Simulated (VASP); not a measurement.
SiGe, 4 atoms in the cell. Symmetry: R-3m, No. 166, trigonal system. Conventional cell: a = 3.925 Å, b = 3.925 Å, c = 19.232 Å, α = 90.00°, β = 90.00°, γ = 120.00°. Within 3.2 Å of Si (site symmetry 3m) lie 3 Si at 2.39 Å and 1 Ge at 2.40 Å. Within 3.2 Å of Ge (site symmetry 3m) lie 1 Si at 2.40 Å and 3 Ge at 2.42 Å. 

```yaml
Program: VASP 6.6.1
Task: single point
Functional: PBE
Potentials_or_basis: VASP PAW PBE potentials, release 64 (Si, Ge_d)
Cutoff: 500 eV
k_mesh: 4 × 4 × 4
Occupations: gaussian, width 0.01 eV
Spin: no spin polarisation
Dipole_correction: no
Further_INCAR_settings: ALGO = Normal; EDIFF = 1e-06; NBANDS = 26
```

Potentials or basis: VASP PAW PBE potentials, release 64 (Si, Ge_d).

Command:

```bash
$ cat potpaw_PBE.64/Si/POTCAR potpaw_PBE.64/Ge_d/POTCAR > POTCAR
$ mpirun -np 1 vasp_std > vasp.out
```

Hardware: 1 thread of AMD EPYC (Zen 4) (shared host).

Estimate the wall time of this run.

Wall time 81 s on 1 thread of AMD EPYC (Zen 4) (shared host), peak memory 0.31 GiB. Counts: scf iterations 12, k points 13.
